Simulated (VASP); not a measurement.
# Sn32HC32 (a cell with a defect) in VASP: single point with PBEsol

Aim: the single point of Sn32HC32 (a cell with a defect) with PBEsol.

Everything below comes from runs of VASP 6.6.1. Logs are shortened: lines on timing, memory, paths and dates and some standing lists are left out, and cuts for length are marked.

### 1 The cell of the first run

The cell holds a defect, 65 atoms: a = 10.068 Å, b = 10.068 Å, c = 10.068 Å, α = 90.00°, β = 90.00°, γ = 90.00°.

### 2 Single point, PBEsol

INCAR

```
PREC = Accurate
ENCUT = 520
EDIFF = 1E-7
ISMEAR = -1
SIGMA = 0.05
LREAL = Auto
LASPH = T
NELM = 100
ALGO = Normal
ISIF = 2
LWAVE = F
LCHARG = T
GGA = PS
LELF = T
LVHAR = T
NELECT = 578.0
ISYM = 0
NBANDS = 326
NCORE = 4
```

KPOINTS

```
Automatic mesh
0
Gamma
  1 1 1
  0.25 0.25 0.25
```

POSCAR

```
Sn32HC32
1.0
   10.0679620000      0.0000000000      0.0000000000
    0.0000000000     10.0679620000      0.0000000000
    0.0000000000      0.0000000000     10.0679620000
Sn C H
32 32 1
Direct
    0.9971420000      0.9968940000      0.9986510000
    0.9978340000      0.9975800000      0.4984900000
    0.9994400000      0.4973880000      0.9985700000
    0.9974480000      0.4973940000      0.4991630000
    0.4976430000      0.9991900000      0.9985690000
    0.4976470000      0.9971900000      0.4991680000
    0.5019860000      0.5017300000      0.9945950000
    0.4979680000      0.4977170000      0.4972500000
    0.2484420000      0.2481940000      0.9989090000
    0.2479970000      0.2477430000      0.4986940000
    0.2460630000      0.7477560000      0.9987080000
    0.2484440000      0.7479480000      0.4991410000
    0.7480070000      0.2458180000      0.9987080000
    0.7482070000      0.2481870000      0.4991340000
    0.7434620000      0.7431950000      0.9941570000
    0.7480060000      0.7477570000      0.4967620000
    0.2477920000      0.9975820000      0.2485370000
    0.2484700000      0.9971860000      0.7483390000
    0.2484730000      0.4973950000      0.2481450000
    0.2465490000      0.4977160000      0.7486680000
    0.7479510000      0.9968890000      0.2478460000
    0.7478700000      0.9991900000      0.7483380000
    0.7478660000      0.4973900000      0.2501450000
    0.7439130000      0.5017150000      0.7526570000
    0.9978350000      0.2475420000      0.2485350000
    0.9974470000      0.2482090000      0.7483400000
    0.9971410000      0.7476980000      0.2478480000
    0.9994380000      0.7476160000      0.7483360000
    0.4976480000      0.2482210000      0.2481480000
    0.4979690000      0.2463040000      0.7486660000
    0.4976460000      0.7476130000      0.2501450000
    0.5020010000      0.7436330000      0.7526800000
    0.1226960000      0.1224500000      0.1233230000
    0.1228360000      0.1225710000      0.6235080000
    0.1227450000      0.6225540000      0.1246890000
    0.1230150000      0.6226810000      0.6223430000
    0.6227970000      0.1224960000      0.1246880000
    0.6229300000      0.1227670000      0.6223440000
    0.6225440000      0.6222890000      0.1297050000
    0.6232240000      0.6229750000      0.6176510000
    0.3741760000      0.3739200000      0.1224860000
    0.3731190000      0.3728610000      0.6238200000
    0.3728040000      0.8724380000      0.1233670000
    0.3741840000      0.8715310000      0.6248880000
    0.8726870000      0.3725470000      0.1233850000
    0.8718010000      0.3739120000      0.6248660000
    0.8711940000      0.8709320000      0.1218790000
    0.8726820000      0.8724360000      0.6235020000
    0.3728100000      0.1225780000      0.3735300000
    0.3716380000      0.1227610000      0.8736340000
    0.3716370000      0.6226830000      0.3737130000
    0.3669430000      0.6229680000      0.8739380000
    0.8726300000      0.1224470000      0.3733910000
    0.8739870000      0.1224970000      0.8735020000
    0.8740010000      0.6225440000      0.3734440000
    0.8790080000      0.6222810000      0.8732430000
    0.1228320000      0.3725530000      0.3735240000
    0.1230170000      0.3713840000      0.8736370000
    0.1226950000      0.8723750000      0.3733950000
    0.1227530000      0.8737370000      0.8735010000
    0.6229350000      0.3713860000      0.3737180000
    0.6232180000      0.3667010000      0.8739270000
    0.6227940000      0.8737470000      0.3734510000
    0.6225340000      0.8787620000      0.8732370000
    0.6227780000      0.6225610000      0.8735120000
```

Potentials or basis: VASP PAW PBE potentials, release 64 (Sn_d, C, H).

Started as:

```sh
> cat potpaw_PBE.64/Sn_d/POTCAR potpaw_PBE.64/C/POTCAR potpaw_PBE.64/H/POTCAR > POTCAR
> mpirun -np 4 vasp_std > vasp.out
```

OUTCAR:

```text
PREC = Accurate
   ENCUT = 520
   EDIFF = 1E-7
   ISMEAR = -1
   LREAL = Auto
   LASPH = T
   NELM = 100
   ISIF = 2
   GGA = PS
   NELECT = 578.0
   ISYM = 0

 ion  position               nearest neighbor table
   1  0.997  0.997  0.999-  54 2.17  60 2.17  47 2.18  33 2.18  13 3.55  11 3.55  21 3.55  27 3.55
                            22 3.56  28 3.56  25 3.56  17 3.56  26 3.57  18 3.57   9 3.58  15 3.61
   2  0.998  0.998  0.498-  34 2.18  59 2.18  53 2.18  48 2.18  16 3.56  28 3.56  22 3.56  17 3.56
                            25 3.56  14 3.56  12 3.56  10 3.56  26 3.56  18 3.56  27 3.56  21 3.56
   3  0.999  0.497  0.999-  56 2.15  58 2.18  35 2.18  45 2.19  11 3.54  20 3.54   9 3.55  19 3.55
                            26 3.56  27 3.56  25 3.56  28 3.56  24 3.57  15 3.57  13 3.58  23 3.58
   4  0.997  0.497  0.499-  36 2.17  55 2.18  46 2.18  57 2.18  26 3.55  14 3.55  23 3.55  20 3.55
                            28 3.56  16 3.56  10 3.56  25 3.56  12 3.57  27 3.57  19 3.57  24 3.61
   5  0.498  0.999  0.999-  64 2.15  50 2.18  37 2.18  43 2.19  13 3.54  30 3.54   9 3.55  29 3.55
                            18 3.56  21 3.56  17 3.56  22 3.56  32 3.57  15 3.57  11 3.58  31 3.58
   6  0.498  0.997  0.499-  38 2.17  63 2.18  44 2.18  49 2.18  18 3.55  12 3.55  31 3.55  30 3.55
                            22 3.56  16 3.56  10 3.56  17 3.56  14 3.57  21 3.57  29 3.57  32 3.61
   7  0.502  0.502  0.995-  65 2.11  39 2.19  62 2.19  52 2.19  41 2.23  15 3.44  32 3.44  24 3.44
                            30 3.57  20 3.57  23 3.57  31 3.57  13 3.57  11 3.57  29 3.61  19 3.61
   8  0.498  0.498  0.497-  40 2.16  61 2.18  51 2.18  42 2.19  31 3.54  23 3.54  29 3.55  19 3.55
                            12 3.56  14 3.56  10 3.56  16 3.56  32 3.57  24 3.57  30 3.58  20 3.58
   9  0.248  0.248  0.999-  58 2.17  50 2.17  41 2.18  33 2.19   3 3.55   5 3.55  19 3.55  29 3.55
[... 78 lines left out ...]
  64  0.623  0.879  0.873-   5 2.15  22 2.15  32 2.19  15 2.20
  65  0.623  0.623  0.874-  15 2.10  32 2.11   7 2.11  24 2.11

IMPORTANT INFORMATION: All symmetrisations will be switched off!
NOSYMM: (Re-)initialisation of all symmetry stuff for point group C_1.

----------------------------------------------------------------------------------------

                                     Primitive cell

  volume of cell :    1020.5275

  direct lattice vectors                    reciprocal lattice vectors
    10.067962000  0.000000000  0.000000000     0.099324968  0.000000000  0.000000000
     0.000000000 10.067962000  0.000000000     0.000000000  0.099324968  0.000000000
     0.000000000  0.000000000 10.067962000     0.000000000  0.000000000  0.099324968

  length of vectors
    10.067962000 10.067962000 10.067962000     0.099324968  0.099324968  0.099324968

  position of ions in fractional coordinates (direct lattice)
     0.997142000  0.996894000  0.998651000
     0.997834000  0.997580000  0.498490000
     0.999440000  0.497388000  0.998570000
     0.997448000  0.497394000  0.499163000
     0.497643000  0.999190000  0.998569000
     0.497647000  0.997190000  0.499168000
[... 57 lines left out ...]
     0.622534000  0.878762000  0.873237000
     0.622778000  0.622561000  0.873512000

  ion indices of the primitive-cell ions
   primitive index   ion index
                 1           1
                 2           2
                 3           3
                 4           4
                 5           5
                 6           6
[... 57 lines left out ...]
                64          64
                65          65

----------------------------------------------------------------------------------------

 KPOINTS: Automatic mesh

Automatic generation of k-mesh.
 Grid dimensions read from file:
 generate k-points for:    1    1    1

 Generating k-lattice:

  Cartesian coordinates                     Fractional coordinates (reciprocal lattice)
     0.099324968  0.000000000  0.000000000     1.000000000  0.000000000  0.000000000
     0.000000000  0.099324968  0.000000000     0.000000000  1.000000000  0.000000000
     0.000000000  0.000000000  0.099324968     0.000000000  0.000000000  1.000000000

  Length of vectors
     0.099324968  0.099324968  0.099324968

  Shift w.r.t. Gamma in fractional coordinates (k-lattice)
     0.250000000  0.250000000  0.250000000

 Subroutine IBZKPT returns following result:
 ===========================================

 Found      4 irreducible k-points:

 Following reciprocal coordinates:
            Coordinates               Weight
  0.250000  0.250000  0.250000      2.000000
 -0.250000  0.250000  0.250000      2.000000
 -0.250000 -0.250000  0.250000      2.000000
  0.250000 -0.250000  0.250000      2.000000
   k-points           NKPTS =      4   k-points in BZ     NKDIM =      4   number of bands    NBANDS=    326
   number of dos      NEDOS =    301   number of ions     NIONS =     65
   total plane-waves  NPLWV = 512000
   dimension x,y,z NGX =    80 NGY =   80 NGZ =   80
   dimension x,y,z NGXF=   160 NGYF=  160 NGZF=  160
   ions per type =              32  32   1
   NGX,Y,Z   is equivalent  to a cutoff of  13.21, 13.21, 13.21 a.u.
   NGXF,Y,Z  is equivalent  to a cutoff of  26.42, 26.42, 26.42 a.u.
 SYSTEM =  unknown system
   PREC   = accura    normal or accurate (medium, high low for compatibility)
   ISTART =      0    job   : 0-new  1-cont  2-samecut
   ICHARG =      2    charge: 1-file 2-atom 10-const
   ISPIN  =      1    spin polarized calculation?
   LNONCOLLINEAR =      F non collinear calculations
   LSORBIT =      F    spin-orbit coupling
   LASPH  =      T    aspherical Exc in radial PAW
   ENCUT  =  520.0 eV  38.22 Ry    6.18 a.u.  18.72 18.72 18.72*2*pi/ulx,y,z
   NELM   =    100;   NELMIN=  2; NELMDL= -5     # of ELM steps
   EDIFF  = 0.1E-06   stopping-criterion for ELM
   LREAL  =      T    real-space projection
   EDIFFG = 0.1E-05   stopping-criterion for IOM
   NSW    =      0    number of steps for IOM
   IBRION =     -1    ionic relax: 0-MD 1-quasi-New 2-CG
   NFREE  =      0    steps in history (QN), initial steepest desc. (CG)
   ISIF   =      2    stress and relaxation
   ISYM   =      0    0-nonsym 1-usesym 2-fastsym
   POTIM  = 0.5000    time-step for ionic-motion
   TEBEG  =    0.0;   TEEND  =   0.0 temperature during run
   PSTRESS=    0.0 pullay stress
   NELECT =     578.0000    total number of electrons
   NUPDOWN=      -1.0000    fix difference up-down
   EMIN   =  10.00;   EMAX   =-10.00  energy-range for DOS
   EFERMI =   0.00;   METHOD = LEGACY
   ISMEAR =    -1;   SIGMA  =   0.05  broadening in eV -4-tet -1-fermi 0-gaus
   EFERMI_NEDOS =   21; number of points for ismear=-14 and -15
   IALGO  =     38    algorithm
   IMIX   =      4    mixing-type and parameters
     AMIX     =   0.40;   BMIX     =  1.00
     AMIX_MAG =   1.60;   BMIX_MAG =  1.00
  volume/ion in A,a.u.               =      15.70       105.95
  Fermi-wavevector in a.u.,A,eV,Ry     =   1.354490  2.559615 24.961844  1.834644
  Thomas-Fermi vector in A             =   2.481657
   LORBIT       =      0    0 simple, 1 ext, 2 COOP (PROOUT), +10 PAW based schemes
   GGA     = PS    functional components
   LHFCALC =     F    Hartree Fock is set to
   AEXX    =    0.0000 exact exchange contribution
   IVDW    =     0    specifies the selected vdW correction
   LEPSILON=     F    determine dielectric tensor
   LRPA    =     F    only Hartree local field effects (RPA)
 non-spin polarized calculation
  energy-cutoff  :      520.00
  volume of cell :     1020.53
 maximum number of plane-waves:     27460
 NGX is ok and might be reduce to    80

 number of electron     577.9999922 magnetization

 Free energy of the ion-electron system (eV)
  ---------------------------------------------------
  ext. energy  EPLUGINS =         0.00000000
  ---------------------------------------------------
  free energy    TOTEN  =      -388.52881327 eV

  energy without entropy =     -388.52881325  energy(sigma->0) =     -388.52881326

 E-fermi :   8.7973     XC(G=0): -11.0756

 val. band max:        7.7968148077   @ k =   0.2500  -0.2500   0.2500
 cond. band min:       9.7834862753   @ k =  -0.2500   0.2500   0.2500
 fundamental gap:      1.9866714676
 Fermi energy:         8.7972783779

 k-point     1 :       0.2500    0.2500    0.2500
  band No.  band energies     occupation
      1     -13.1630      2.00000
      2     -13.1630      2.00000
      3     -13.1511      2.00000
      4     -13.1293      2.00000
      5     -13.1292      2.00000
      6     -13.1275      2.00000
[... 293 lines left out ...]
    300      10.9666      0.00000
    301      11.0186      0.00000

 k-point     2 :      -0.2500    0.2500    0.2500
  band No.  band energies     occupation
      1     -13.1630      2.00000
      2     -13.1630      2.00000
      3     -13.1511      2.00000
      4     -13.1292      2.00000
      5     -13.1289      2.00000
      6     -13.1280      2.00000
[... 293 lines left out ...]
    300      10.9670      0.00000
    301      11.0185      0.00000

 k-point     3 :      -0.2500   -0.2500    0.2500
  band No.  band energies     occupation
      1     -13.1630      2.00000
      2     -13.1630      2.00000
      3     -13.1511      2.00000
      4     -13.1292      2.00000
      5     -13.1288      2.00000
      6     -13.1280      2.00000
[... 293 lines left out ...]
    300      10.9671      0.00000
    301      11.0185      0.00000

 k-point     4 :       0.2500   -0.2500    0.2500
  band No.  band energies     occupation
      1     -13.1630      2.00000
      2     -13.1630      2.00000
      3     -13.1511      2.00000
      4     -13.1292      2.00000
      5     -13.1289      2.00000
      6     -13.1280      2.00000
[... 293 lines left out ...]
    300      10.9670      0.00000
    301      11.0185      0.00000
 [bands above 301 left out]

------------------------ aborting loop because EDIFF is reached ----------------------------------------

  FORCE on cell =-STRESS in cart. coord.  units (eV):
  Direction    XX          YY          ZZ          XY          YZ          ZX
  --------------------------------------------------------------------------------------
  -------------------------------------------------------------------------------------
  Total       15.0465775     15.0443919     15.1517925     -0.0325940      0.0003329     -0.0041236
  in kB       23.6223775     23.6189463     23.7875597     -0.0511709      0.0005227     -0.0064738
  external PRESSURE =      23.6762945 kB  Pullay stress =       0.0000000 kB

 VOLUME and BASIS-vectors are now :
 -----------------------------------------------------------------------------
  energy-cutoff  :      520.00
  volume of cell :     1020.53
      direct lattice vectors                 reciprocal lattice vectors
    10.067962000  0.000000000  0.000000000     0.099324968  0.000000000  0.000000000
     0.000000000 10.067962000  0.000000000     0.000000000  0.099324968  0.000000000
     0.000000000  0.000000000 10.067962000     0.000000000  0.000000000  0.099324968

 POSITION                                       TOTAL-FORCE (eV/Angst)
 -----------------------------------------------------------------------------------
     10.03919     10.03669     10.05438        -0.004851     -0.005395      0.010024
     10.04615     10.04360      5.01878        -0.003255     -0.004359     -0.001550
     10.06232      5.00768     10.05356        -0.012888      0.005820      0.002827
     10.04227      5.00774      5.02555        -0.006034      0.014341     -0.013985
      5.01025     10.05981     10.05355         0.006371     -0.012252     -0.001915
      5.01029     10.03967      5.02560         0.013843     -0.003694     -0.012997
[... 57 lines left out ...]
      6.26765      8.84734      8.79172         0.034021      0.001138      0.032279
      6.27011      6.26792      8.79449         0.001495     -0.000518     -0.000401
 -----------------------------------------------------------------------------------
    total drift:                                0.203797      0.219526      0.214056

  FREE ENERGIE OF THE ION-ELECTRON SYSTEM (eV)
  ---------------------------------------------------
  free  energy   TOTEN  =      -388.5288132671 eV

  energy  without entropy=     -388.5288132483  energy(sigma->0) =     -388.52881326
```

It took 22 min on 4 MPI ranks of Oxide Virtual Turin-like, shared host; peak memory 0.47 GiB.

Results:

| Quantity | Value |
| --- | --- |
| Free energy | -388.5288 eV |
| Largest force | 0.055 eV/Å |

Forces in eV/Å, atoms in the order of the input:
```
Sn  -0.005 -0.005  0.010
Sn  -0.003 -0.004 -0.002
Sn  -0.013  0.006  0.003
Sn  -0.006  0.014 -0.014
Sn   0.006 -0.012 -0.002
Sn   0.014 -0.004 -0.013
Sn  -0.013 -0.012 -0.021
Sn   0.016  0.016 -0.013
Sn  -0.008 -0.006 -0.002
Sn   0.001 -0.001  0.000
Sn   0.004  0.000  0.000
Sn  -0.004  0.000 -0.001
Sn  -0.002  0.000  0.002
Sn  -0.001 -0.006 -0.005
Sn  -0.027 -0.025 -0.015
Sn  -0.001  0.000  0.008
Sn  -0.001 -0.004 -0.006
Sn  -0.008 -0.003  0.020
Sn  -0.010  0.018 -0.004
Sn  -0.013  0.010  0.013
Sn   0.007 -0.006 -0.006
Sn  -0.001 -0.011  0.006
Sn   0.005  0.003 -0.008
Sn  -0.023 -0.006 -0.009
Sn  -0.002 -0.002 -0.006
Sn  -0.002 -0.009  0.017
Sn  -0.006  0.008 -0.002
Sn  -0.015  0.003  0.009
Sn   0.013 -0.008 -0.002
Sn   0.012 -0.015  0.014
Sn   0.002  0.000 -0.014
Sn  -0.011 -0.025 -0.011
C    0.008  0.006  0.012
C    0.009  0.009  0.006
C    0.014 -0.011  0.010
C    0.000 -0.015  0.002
C   -0.010  0.014  0.010
C   -0.015  0.001  0.002
C    0.039  0.039 -0.002
C   -0.034 -0.035 -0.013
C    0.000 -0.001 -0.008
C    0.004  0.004  0.000
C    0.011  0.009  0.014
C   -0.006 -0.015 -0.008
C    0.010  0.010  0.011
C   -0.016 -0.003 -0.008
C    0.023  0.023  0.025
C    0.011  0.010  0.008
C    0.009  0.009  0.007
C   -0.002 -0.002 -0.014
C    0.000 -0.016  0.002
C   -0.008 -0.034 -0.038
C    0.012  0.006  0.008
C    0.014  0.016 -0.014
C    0.010 -0.008  0.013
C   -0.001  0.032  0.030
C    0.009  0.010  0.007
C   -0.002 -0.003 -0.013
C    0.009  0.011  0.007
C    0.015  0.015 -0.009
C   -0.013 -0.001  0.001
C   -0.032 -0.007 -0.037
C   -0.006  0.014  0.013
C    0.034  0.001  0.032
H    0.001 -0.001  0.000
```

Caveat: the cell carries a net charge on a neutralising background, which shifts energy and pressure; the cell is charged against a uniform background, so pressure and absolute levels hang on convention; the PAW data sets were made with another functional, which shifts forces and pressure a little; spin-orbit coupling is left out, which moves the levels of the heavy elements.
